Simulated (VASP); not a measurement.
Here is a VASP 6.6.1 calculation.

INCAR

```
  PREC = Accurate
  ENCUT = 520
  EDIFF = 1E-6
  ISMEAR = 0
  SIGMA = 0.1
  LREAL = False
  LASPH = True
  NELM = 60
  ALGO = Fast
  ISIF = 2
  LWAVE = False
  LCHARG = True
  GGA = PS
  LELF = True
  LVHAR = True
  NBANDS = 30
```

Contents of KPOINTS:

```
regular mesh
0
Gamma
  4 4 4
```

File POSCAR:

```
Ga3Sb
1.0
   -2.1663035178      2.2355012328      4.7837803967
    2.1768057997     -2.1594491492      4.7540546699
    2.1316198708      2.1247655022     -4.7492920627
Ga Sb
3 1
Direct
    0.7334914133      0.2470501042      0.4865546657
    0.2783381382      0.7467488515      0.5360117307
    0.5246407021      0.5064318203      0.0430161733
   -0.0078591349      0.0201597797     -0.0046949989
```

Potentials or basis: VASP PAW PBE potentials, release 64 (Ga_d, Sb).

The run is started by

```sh
$ cat potpaw_PBE.64/Ga_d/POTCAR potpaw_PBE.64/Sb/POTCAR > POTCAR
$ mpirun -np 1 vasp_std > vasp.out
```

(1) Predict the band gap on the k mesh.

(2) Estimate the largest force.

Answers

(1) zero (band 22 reaches 7.55 eV, above the bottom of band 23 at 3.42 eV).

(2) 0.245 eV/Å.

Caveat: the k points lie up to 0.52 Å⁻¹ apart; the PAW data sets were made with another functional, which shifts forces and pressure a little; spin-orbit coupling is left out, which moves the levels of the heavy elements.

Timing: the PBEsol single point behind this (4 atoms in its input) took 3.6 min of wall time on one MPI rank of Intel Xeon Platinum 8259CL (Skylake/Cascade Lake). The host was shared with other jobs, which can slow a run.
